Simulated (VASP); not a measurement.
# Al2GaAs3 (I-4m2) in VASP: relaxation of cell and atoms with PBE

Aim: the relaxation of cell and atoms of Al2GaAs3 with PBE.

Program: VASP 6.6.1. These are calculated values, not measurements. Logs are shortened: lines on timing, memory, paths and dates and some standing lists are left out, and cuts for length are marked.

**1. The cell of the first run**

Symmetry: I-4m2, No. 119, tetragonal system. Conventional cell: a = 4.058 Å, b = 4.058 Å, c = 17.158 Å, α = 90.00°, β = 90.00°, γ = 90.00°. Al (site symmetry 2mm) has 4 As at 2.48 Å within 3.3 Å. Ga (site symmetry -4m2) has 4 As at 2.49 Å within 3.3 Å. As (site symmetry 2mm) has 2 Al at 2.48 Å and 2 Ga at 2.49 Å within 3.3 Å. As (site symmetry -4m2) has 4 Al at 2.48 Å within 3.3 Å.

**2. Relaxation of cell and atoms, PBE**

Input file INCAR:

```
ALGO = Normal
EDIFF = 1E-6
EDIFFG = -0.01
ENCUT = 600
GGA = PE
IBRION = 2
ISIF = 3
ISMEAR = 0
LASPH = T
LCHARG = F
LREAL = F
LWAVE = F
NELM = 100
NSW = 100
PREC = Accurate
SIGMA = 0.02
```

Input file KPOINTS:

```
k-points
0
Gamma
  10 10 10
```

Input file POSCAR:

```
Al2GaAs3
1.0
   -2.0291834259      2.0291834259      8.5791261279
    2.0291834259     -2.0291834259      8.5791261279
    2.0291834259      2.0291834259     -8.5791261279
Al Ga As
2 1 3
Direct
    0.6667805724      0.6667805724      0.0000000000
    0.3332194276      0.3332194276      0.0000000000
    0.0000000000      0.0000000000      0.0000000000
    0.4160887314      0.9160887314      0.5000000000
    0.0839112686      0.5839112686      0.5000000000
    0.7500000000      0.2500000000      0.5000000000
```

Potentials or basis: VASP PAW PBE potentials, release 64 (Al, Ga_d, As).

Run with:

```sh
$ cat potpaw_PBE.64/Al/POTCAR potpaw_PBE.64/Ga_d/POTCAR potpaw_PBE.64/As/POTCAR > POTCAR
$ mpirun -np 1 vasp_std > vasp.out
```

OUTCAR:

```text
EDIFF = 1E-6
   EDIFFG = -0.01
   ENCUT = 600
   GGA = PE
   IBRION = 2
   ISIF = 3
   ISMEAR = 0
   LASPH = T
   LREAL = F
   NELM = 100
   NSW = 100
   PREC = Accurate

 ion  position               nearest neighbor table
   1  0.667  0.667  0.000-   5 2.48   5 2.48   6 2.48   6 2.48
   2  0.333  0.333  0.000-   4 2.48   4 2.48   6 2.48   6 2.48
   3  0.000  0.000  0.000-   4 2.49   5 2.49   5 2.49   4 2.49
   4  0.416  0.916  0.500-   2 2.48   2 2.48   3 2.49   3 2.49
   5  0.084  0.584  0.500-   1 2.48   1 2.48   3 2.49   3 2.49
   6  0.750  0.250  0.500-   2 2.48   1 2.48   2 2.48   1 2.48

  LATTYP: Found a body centered tetragonal cell.
 ALAT       =     4.0583668518
 C/A-ratio  =     4.2278711813

  Lattice vectors:

 A1 = (  -2.0291834259,   2.0291834259,   8.5791261279)
 A2 = (   2.0291834259,  -2.0291834259,   8.5791261279)
 A3 = (   2.0291834259,   2.0291834259,  -8.5791261279)

Analysis of symmetry for initial positions (statically):
=====================================================================
 Subroutine PRICEL returns:
 Original cell was already a primitive cell.

 Routine SETGRP: Setting up the symmetry group for a
 body centered tetragonal supercell.

 Subroutine GETGRP returns: Found  8 space group operations
 (whereof  8 operations were pure point group operations)
 out of a pool of 16 trial point group operations.

The static configuration has the point symmetry D_2d.

Analysis of symmetry for dynamics (positions and initial velocities):
=====================================================================
 Subroutine PRICEL returns:
 Original cell was already a primitive cell.

 Routine SETGRP: Setting up the symmetry group for a
 body centered tetragonal supercell.

 Subroutine GETGRP returns: Found  8 space group operations
 (whereof  8 operations were pure point group operations)
 out of a pool of 16 trial point group operations.

The dynamic configuration has the point symmetry D_2d.

 Subroutine INISYM returns: Found  8 space group operations
 (whereof  8 operations are pure point group operations),
 and found     1 'primitive' translations

----------------------------------------------------------------------------------------

                                     Primitive cell

  volume of cell :     141.3011

  direct lattice vectors                    reciprocal lattice vectors
    -2.029183426  2.029183426  8.579126128     0.000000000  0.246404536  0.058280994
     2.029183426 -2.029183426  8.579126128     0.246404536  0.000000000  0.058280994
     2.029183426  2.029183426 -8.579126128     0.246404536  0.246404536  0.000000000

  length of vectors
     9.046357050  9.046357050  9.046357050     0.253203218  0.253203218  0.348468636

  position of ions in fractional coordinates (direct lattice)
     0.666780572  0.666780572  0.000000000
     0.333219428  0.333219428  0.000000000
     0.000000000  0.000000000  0.000000000
     0.416088731  0.916088731  0.500000000
     0.083911269  0.583911269  0.500000000
     0.750000000  0.250000000  0.500000000

  ion indices of the primitive-cell ions
   primitive index   ion index
                 1           1
                 2           2
                 3           3
                 4           4
                 5           5
                 6           6

----------------------------------------------------------------------------------------

 KPOINTS: k-points

Automatic generation of k-mesh.
 Grid dimensions read from file:
 generate k-points for:   10   10   10

 Generating k-lattice:

  Cartesian coordinates                     Fractional coordinates (reciprocal lattice)
     0.000000000  0.024640454  0.005828099     0.100000000 -0.000000000  0.000000000
     0.024640454  0.000000000  0.005828099    -0.000000000  0.100000000  0.000000000
     0.024640454  0.024640454  0.000000000     0.000000000  0.000000000  0.100000000

  Length of vectors
     0.025320322  0.025320322  0.034846864

  Shift w.r.t. Gamma in fractional coordinates (k-lattice)
     0.000000000  0.000000000  0.000000000

 Subroutine IBZKPT returns following result:
 ===========================================

 Found    102 irreducible k-points:

 Following reciprocal coordinates:
            Coordinates               Weight
  0.000000  0.000000  0.000000      1.000000
  0.100000 -0.000000  0.000000      8.000000
  0.200000 -0.000000  0.000000      8.000000
  0.300000  0.000000  0.000000      8.000000
  0.400000 -0.000000  0.000000      8.000000
  0.500000 -0.000000  0.000000      4.000000
[... 16 lines left out ...]
  0.300000  0.300000  0.000000      8.000000
  0.400000  0.300000  0.000000     16.000000
 [... further k-points ...]
   k-points           NKPTS =    102   k-points in BZ     NKDIM =    102   number of bands    NBANDS=     21
   number of dos      NEDOS =    301   number of ions     NIONS =      6
   total plane-waves  NPLWV = 373248
   dimension x,y,z NGX =    72 NGY =   72 NGZ =   72
   dimension x,y,z NGXF=   144 NGYF=  144 NGZF=  144
   ions per type =               2   1   3
   NGX,Y,Z   is equivalent  to a cutoff of  13.23, 13.23, 13.23 a.u.
   NGXF,Y,Z  is equivalent  to a cutoff of  26.46, 26.46, 26.46 a.u.
 SYSTEM =  unknown system
   PREC   = accura    normal or accurate (medium, high low for compatibility)
   ISTART =      0    job   : 0-new  1-cont  2-samecut
   ICHARG =      2    charge: 1-file 2-atom 10-const
   ISPIN  =      1    spin polarized calculation?
   LNONCOLLINEAR =      F non collinear calculations
   LSORBIT =      F    spin-orbit coupling
   LASPH  =      T    aspherical Exc in radial PAW
   ENCUT  =  600.0 eV  44.10 Ry    6.64 a.u.  18.07 18.07 18.07*2*pi/ulx,y,z
   NELM   =    100;   NELMIN=  2; NELMDL= -5     # of ELM steps
   EDIFF  = 0.1E-05   stopping-criterion for ELM
   LREAL  =      F    real-space projection
   EDIFFG = -.1E-01   stopping-criterion for IOM
   NSW    =    100    number of steps for IOM
   IBRION =      2    ionic relax: 0-MD 1-quasi-New 2-CG
   NFREE  =      1    steps in history (QN), initial steepest desc. (CG)
   ISIF   =      3    stress and relaxation
   ISYM   =      2    0-nonsym 1-usesym 2-fastsym
   POTIM  = 0.5000    time-step for ionic-motion
   TEBEG  =    0.0;   TEEND  =   0.0 temperature during run
   PSTRESS=    0.0 pullay stress
   NELECT =      34.0000    total number of electrons
   NUPDOWN=      -1.0000    fix difference up-down
   EMIN   =  10.00;   EMAX   =-10.00  energy-range for DOS
   EFERMI =   0.00;   METHOD = LEGACY
   ISMEAR =     0;   SIGMA  =   0.02  broadening in eV -4-tet -1-fermi 0-gaus
   EFERMI_NEDOS =   21; number of points for ismear=-14 and -15
   IALGO  =     38    algorithm
   IMIX   =      4    mixing-type and parameters
     AMIX     =   0.40;   BMIX     =  1.00
     AMIX_MAG =   1.60;   BMIX_MAG =  1.00
  volume/ion in A,a.u.               =      23.55       158.92
  Fermi-wavevector in a.u.,A,eV,Ry     =   1.018246  1.924205 14.106851  1.036824
  Thomas-Fermi vector in A             =   2.151692
   LORBIT       =      0    0 simple, 1 ext, 2 COOP (PROOUT), +10 PAW based schemes
   GGA     = PE    functional components
   LHFCALC =     F    Hartree Fock is set to
   AEXX    =    0.0000 exact exchange contribution
   IVDW    =     0    specifies the selected vdW correction
   LEPSILON=     F    determine dielectric tensor
   LRPA    =     F    only Hartree local field effects (RPA)
 conjugate gradient relaxation of ions
 non-spin polarized calculation
 Gauss-broadening in eV      SIGMA  =   0.02
  energy-cutoff  :      600.00
  volume of cell :      141.30
 maximum number of plane-waves:      4752
   NGX = 37   NGY = 37   NGZ = 37

--------------------------------------- Ionic step        1  -------------------------------------------

 number of electron      34.0000004 magnetization

 Free energy of the ion-electron system (eV)
  ---------------------------------------------------
  ext. energy  EPLUGINS =         0.00000000
  ---------------------------------------------------
  free energy    TOTEN  =       -27.03883836 eV

  energy without entropy =      -27.03883836  energy(sigma->0) =      -27.03883836

------------------------ aborting loop because EDIFF is reached ----------------------------------------

  FORCE on cell =-STRESS in cart. coord.  units (eV):
  Direction    XX          YY          ZZ          XY          YZ          ZX
  --------------------------------------------------------------------------------------
  -------------------------------------------------------------------------------------
  Total        0.1454751      0.1454751      0.2685872      0.0000000      0.0000000      0.0000000
  in kB        1.6495054      1.6495054      3.0454412      0.0000000      0.0000000      0.0000000
  external PRESSURE =       2.1148173 kB  Pullay stress =       0.0000000 kB

 VOLUME and BASIS-vectors are now :
 -----------------------------------------------------------------------------
  energy-cutoff  :      600.00
  volume of cell :      141.30
      direct lattice vectors                 reciprocal lattice vectors
    -2.029183426  2.029183426  8.579126128     0.000000000  0.246404536  0.058280994
     2.029183426 -2.029183426  8.579126128     0.246404536  0.000000000  0.058280994
     2.029183426  2.029183426 -8.579126128     0.246404536  0.246404536  0.000000000
[... 41 lines left out ...]
 POSITION                                       TOTAL-FORCE (eV/Angst)
 -----------------------------------------------------------------------------------
      2.03156      2.03156      2.86789        -0.000000      0.000000      0.000824
      2.03156      2.03156     -2.86789        -0.000000      0.000000     -0.000824
      2.03156     -2.03156      8.59765         0.000000     -0.000000     -0.000000
      2.03156      0.00000      7.15470         0.000000      0.000000     -0.001533
      2.03156     -0.00000      1.44295        -0.000000     -0.000000      0.001533
      0.00000      2.03156      4.29883         0.000000     -0.000000     -0.000000
 -----------------------------------------------------------------------------------
    total drift:                               -0.000001      0.000001      0.000000

  FREE ENERGIE OF THE ION-ELECTRON SYSTEM (eV)
  ---------------------------------------------------
  free  energy   TOTEN  =       -27.0391463708 eV

  energy  without entropy=      -27.0391463708  energy(sigma->0) =      -27.03914637

--------------------------------------- Ionic step        3  -------------------------------------------

 number of electron      34.0000005 magnetization

 Free energy of the ion-electron system (eV)
  ---------------------------------------------------
  ext. energy  EPLUGINS =         0.00000000
  ---------------------------------------------------
  free energy    TOTEN  =       -27.03918192 eV

  energy without entropy =      -27.03918192  energy(sigma->0) =      -27.03918192

 E-fermi :   3.6510     XC(G=0):  -9.0505

 val. band max:        3.5303665776   @ k =   0.0000   0.0000   0.0000
 cond. band min:       4.6300172942   @ k =   0.0000   0.0000   0.0000
 fundamental gap:      1.0996507167
 Fermi energy:         3.6509764048

 k-point     1 :       0.0000    0.0000    0.0000
  band No.  band energies     occupation
      1     -10.9879      2.00000
      2     -10.9215      2.00000
      3     -10.9215      2.00000
      4     -10.8844      2.00000
      5     -10.8685      2.00000
      6      -8.3708      2.00000
[... 13 lines left out ...]
     20       5.5899      0.00000
     21       6.3949      0.00000
[... 529 lines left out ...]
 k-point    24 :       0.4000    0.3000    0.0000
  band No.  band energies     occupation
      1     -10.9700      2.00000
      2     -10.9588      2.00000
      3     -10.9104      2.00000
      4     -10.8819      2.00000
      5     -10.8737      2.00000
      6      -6.8730      2.00000
[... 13 lines left out ...]
     20       7.1289      0.00000
     21       7.4160      0.00000

 [... further k-points ...]

------------------------ aborting loop because EDIFF is reached ----------------------------------------

  FORCE on cell =-STRESS in cart. coord.  units (eV):
  Direction    XX          YY          ZZ          XY          YZ          ZX
  --------------------------------------------------------------------------------------
  -------------------------------------------------------------------------------------
  Total       -0.0313110     -0.0313110      0.0548641      0.0000000      0.0000000     -0.0000000
  in kB       -0.3537911     -0.3537911      0.6199239      0.0000000      0.0000000     -0.0000000
  external PRESSURE =      -0.0292195 kB  Pullay stress =       0.0000000 kB

 VOLUME and BASIS-vectors are now :
 -----------------------------------------------------------------------------
  energy-cutoff  :      600.00
  volume of cell :      141.79
      direct lattice vectors                 reciprocal lattice vectors
    -2.031024368  2.031024368  8.593496182     0.000000000  0.246181192  0.058183537
     2.031024368 -2.031024368  8.593496182     0.246181192  0.000000000  0.058183537
     2.031024368  2.031024368 -8.593496182     0.246181192  0.246181192  0.000000000

 POSITION                                       TOTAL-FORCE (eV/Angst)
 -----------------------------------------------------------------------------------
      0.00000      0.00000     11.45999        -0.000000     -0.000000      0.000818
      0.00000      0.00000      5.72700         0.000000      0.000000     -0.000818
     -0.00000      0.00000      0.00000        -0.000000     -0.000000     -0.000000
      2.03102      0.00000      7.15126         0.000000      0.000000     -0.001345
      2.03102     -0.00000      1.44224         0.000000      0.000000      0.001345
      0.00000      2.03102      4.29675        -0.000000     -0.000000     -0.000000
 -----------------------------------------------------------------------------------
    total drift:                               -0.000001      0.000001      0.000000

  FREE ENERGIE OF THE ION-ELECTRON SYSTEM (eV)
  ---------------------------------------------------
  free  energy   TOTEN  =       -27.0391819183 eV

  energy  without entropy=      -27.0391819183  energy(sigma->0) =      -27.03918192

 reached required accuracy - stopping structural energy minimisation
```

Wall time 59 min (1 thread of Oxide Virtual Turin-like, shared host); peak memory 1.1 GiB.

Results:

* Free energy: -27.0392 eV
* Relaxed volume: 23.63 Å³/atom
* Relaxed cell: a = 9.061 Å, b = 9.061 Å, c = 9.061 Å, α = 154.09°, β = 154.09°, γ = 36.96°
* Space group after relaxing (to 0.1 Å): I-4m2 (No. 119)
* Energy gained by relaxing: 0.1 meV/atom
* Ionic steps: 3
* Pressure after relaxing: 0.0 GPa
* Band gap on the k mesh: 1.10 eV

Stress tensor (GPa, compression positive):
```
-0.04  0.00  0.00
 0.00 -0.04  0.00
 0.00  0.00  0.06
```

The path:
| step | energy change (eV) | largest force (eV/Å) | pressure (GPa) | volume (Å³) |
| --- | --- | --- | --- | --- |
| 1 | 0.0000 | 0.0014 | 0.21 | 141.30 |
| 2 | -0.0003 | 0.0015 | -0.06 | 141.94 |
| 3 | -0.0003 | 0.0013 | 0.00 | 141.79 |

Final structure:
```
Al Ga As
1.0
    -2.03102    2.03102    8.59350
     2.03102   -2.03102    8.59350
     2.03102    2.03102   -8.59350
Al Ga As
2 1 3
Direct
  0.66678 0.66678 0.00000
  0.33322 0.33322 0.00000
  0.00000 0.00000 0.00000
  0.41609 0.91609 0.50000
  0.08391 0.58391 0.50000
  0.75000 0.25000 0.50000
```

A k mesh can miss the band edges.
